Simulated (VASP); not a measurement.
Set up this calculation in VASP 6.6.1, as the native input.

- Task: single point
- Functional: PBE
- Potentials or basis: VASP PAW PBE potentials, release 64 (O, H, Li_sv, Cl)
- Cutoff: 650 eV
- k mesh: 1 × 1 × 1
- Occupations: fermi-dirac, width 0.02 eV
- Spin: no spin polarisation
- Dipole correction: no
- Further INCAR settings: ALGO = Normal; EDIFF = 1e-06; NBANDS = 45

The structure of LiH12ClO6 lies in POSCAR:

```
LiH12ClO6
1.0
    6.6282230000      0.0000000000      0.0000000000
    0.0000000000      6.6282230000      0.0000000000
    0.0000000000      0.0000000000      6.6282230000
O H Li Cl
6 12 1 1
Direct
    0.5265362979      0.9148304153      0.4618734161
    0.2243889501      0.7084553432      0.2401850390
    0.7048344632      0.1017165536      1.0303213999
    0.8252588967      0.4877777950      0.4641968141
    0.1022445986      0.1407918834      0.7432007040
    0.0091728960      0.1025161646      0.2992506438
    0.6337897805      0.9504206482      0.3655730955
    0.5899318716      0.8201896647      0.5386511588
    0.3197237027      0.7434722700      0.3368474476
    0.1626227723      0.8305242597      0.1795654733
    0.6490879984      0.0891490826      0.8882320344
    0.8426391206      0.0737150817      1.0389662508
    0.7285059661      0.5663961517      0.5395865528
    0.9395278342      0.5695795087      0.4319558953
    0.1025463386      0.0203372759      0.6586229824
    0.0115264680      0.2342709351      0.6947110862
    0.1022445986      0.1766536823      0.4088124374
   -0.0565159018      0.2221108131      0.2379069020
    0.3587839456      0.6084587076      0.9758573301
    0.6529200964      0.6757618143      0.8509973186
```

One way to write it, as run:

INCAR

```
SYSTEM = LiH12ClO6
PREC = Accurate ; ENCUT = 650
EDIFF = 1E-6 ; ISMEAR = -1
SIGMA = 0.02 ; LREAL = .False.
LASPH = .True. ; NELM = 120
ALGO = Normal ; ISIF = 2
LWAVE = .False. ; LCHARG = .False.
GGA = PE ; NBANDS = 45
GGA_COMPAT = .False.
```

KPOINTS

```
regular mesh
0
Gamma
  1 1 1
  0 0 0
```

Potentials or basis: VASP PAW PBE potentials, release 64 (O, H, Li_sv, Cl).

Command:

```bash
$ cat potpaw_PBE.64/O/POTCAR potpaw_PBE.64/H/POTCAR potpaw_PBE.64/Li_sv/POTCAR potpaw_PBE.64/Cl/POTCAR > POTCAR
$ mpirun -np 1 vasp_gam > vasp.out
```

Results of the run:

| Item | Value |
| --- | --- |
| Pressure | 1.1 GPa |
| Largest force | 4.339 eV/Å |

Caveat: the k points lie up to 0.95 Å⁻¹ apart, too coarse for converged energies, forces and pressures.

Run time: 63 s on 1 thread of Intel Xeon 8481C, on a shared host, peak memory 0.42 GiB.
